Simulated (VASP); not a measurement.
A run of VASP 6.6.1 is set up as follows.

File INCAR:

```
PREC     = Accurate       # precision mode
ENCUT    = 500            # plane-wave cutoff, eV
EDIFF    = 1E-6           # SCF threshold, eV
ISMEAR   = 0              # smearing method
SIGMA    = 0.4            # smearing width, eV
LREAL    = False          # projectors in reciprocal space
LASPH    = True           # aspherical terms in the spheres
NELM     = 120            # most SCF steps
ALGO     = Normal         # electronic algorithm
ISIF     = 2              # what is computed and relaxed
LWAVE    = False          # write WAVECAR
LCHARG   = True           # write CHGCAR
GGA      = PS             # functional
LELF     = True           # ELF
LVHAR    = True         
NBANDS   = 30             # bands
GGA_COMPAT= False
```

KPOINTS

```
Automatic mesh
0
Gamma
  5 5 5
```

Contents of POSCAR:

```
Ga3Se
1.0
    4.4324650000      0.0000000000      0.0000000000
    0.0000000000      4.4324650000      0.0000000000
    0.0000000000      0.0000000000      4.4324650000
Ga Se
3 1
Direct
    0.0000000000      0.5000000000      0.5000000000
    0.5000000000      0.0000000000      0.5000000000
    0.5000000000      0.5000000000      0.0000000000
    0.0000000000      0.0000000000      0.0000000000
```

Potentials or basis: VASP PAW PBE potentials, release 64 (Ga_d, Se).

The run is started by

```bash
$ cat potpaw_PBE.64/Ga_d/POTCAR potpaw_PBE.64/Se/POTCAR > POTCAR
$ mpirun -np 1 vasp_std > vasp.out
```

(1) Estimate the band gap on the k mesh.

(2) Predict the pressure.

Answers

(1) zero (an odd number of electrons rules out a gap without spin polarisation).

(2) -3.2 GPa.

Caveat: the cell stands under tension; so wide a smearing shifts energies and pressures; the PAW data sets were made with another functional, which shifts forces and pressure a little.

The PBEsol single point behind this (4 atoms in its input) needed 41 s on one MPI rank of Intel Xeon 8481C. The host was shared with other jobs.
